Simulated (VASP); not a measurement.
Wanted: the native input for a VASP 6.6.1 run.

```
Task                   : single point
Functional             : LDA
Potentials or basis    : VASP PAW LDA potentials, release 64 (Mo_sv, S)
Cutoff                 : 520 eV
k mesh                 : 11 × 11 × 11
Occupations            : fermi-dirac, width 0.1 eV
Spin                   : no spin polarisation
Dipole correction      : no
Further INCAR settings : ALGO = Normal; EDIFF = 1e-07; NBANDS = 20
```

The structure of MoS2 lies in POSCAR:

```
MoS2
1.0
    1.5640716975      0.9030173618      6.0323517744
   -1.5640716975      0.9030173618      6.0323517744
    0.0000000000     -1.8060347236      6.0323517744
Mo S
1 2
Direct
    0.0000000000      0.0000000000      0.0000000000
    0.7500000000      0.7500000000      0.7500000000
    0.2500000000      0.2500000000      0.2500000000
```

The input as run:

INCAR

```
SYSTEM = MoS2
ALGO = Normal ; EDIFF = 1E-7
ENCUT = 520 ; GGA = CA
ISIF = 2 ; ISMEAR = -1
LASPH = .True. ; LCHARG = .True.
LELF = .True. ; LREAL = .False.
LVHAR = .True. ; LWAVE = .False.
NBANDS = 20 ; NELM = 80
PREC = Accurate ; SIGMA = 0.1
```

KPOINTS

```
k-points
0
Gamma
  11 11 11
  0 0 0
```

Potentials or basis: VASP PAW LDA potentials, release 64 (Mo_sv, S).

Command:

```sh
$ cat potpaw_LDA.64/Mo_sv/POTCAR potpaw_LDA.64/S/POTCAR > POTCAR
$ mpirun -np 1 vasp_std > vasp.out
```

It gave:

```json
{
 "Pressure": "7.1 GPa",
 "Largest force": "1.366 eV/Å",
 "Band gap on the k mesh": "zero (bands 13 and 14 overlap by 0.50 eV)"
}
```

Caveat: the stress differs along the axes, from 5 to 11 GPa; forces of over 1 eV/Å act on the atoms, so gaps and moduli don't describe the material at rest.

Run time: 7.9 min on 1 thread of AMD EPYC 7R43 64-Core Processor (Zen 3) (shared host), peak memory 0.32 GiB.
